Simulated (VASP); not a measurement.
Input of a VASP 6.6.1 run:

Contents of INCAR:

```
  ALGO = Normal
  EDIFF = 1E-6
  ENCUT = 600
  GGA = PE
  GGA_COMPAT = False
  ISIF = 2
  ISMEAR = -1
  ISPIN = 2
  LASPH = True
  LCHARG = False
  LMAXMIX = 4
  LORBIT = 11
  LREAL = False
  LWAVE = False
  MAGMOM = 0 1.5 1.5 1.5
  NBANDS = 28
  NELM = 200
  PREC = Accurate
  SIGMA = 0.05
```

File KPOINTS:

```
k-points
0
Gamma
  9 9 9
```

The input POSCAR:

```
AlNi3
1.0
    3.5230547267      0.0000000000      0.0000000000
    0.0000000000      3.5230547267      0.0000000000
    0.0000000000      0.0000000000      3.5230547267
Al Ni
1 3
Direct
    0.0000000000      0.0000000000      0.0000000000
    0.0000000000      0.5000000000      0.5000000000
    0.5000000000      0.0000000000      0.5000000000
    0.5000000000      0.5000000000      0.0000000000
```

Potentials or basis: VASP PAW PBE potentials, release 64 (Al, Ni).

Run with:

```sh
$ cat potpaw_PBE.64/Al/POTCAR potpaw_PBE.64/Ni/POTCAR > POTCAR
$ mpirun -np 1 vasp_std > vasp.out
```

(1) What does it give for the net moment?

(2) What does it give for the pressure?

## Answers

(1) 0.66 μB per cell.

(2) 7.3 GPa.

Caveat: the cell stands under pressure.

Time and hardware: the PBE single point behind this (4 atoms in its input) took 99 s (wall time) on one MPI rank of Intel Xeon 8481C. The host was shared, so the time is rough.
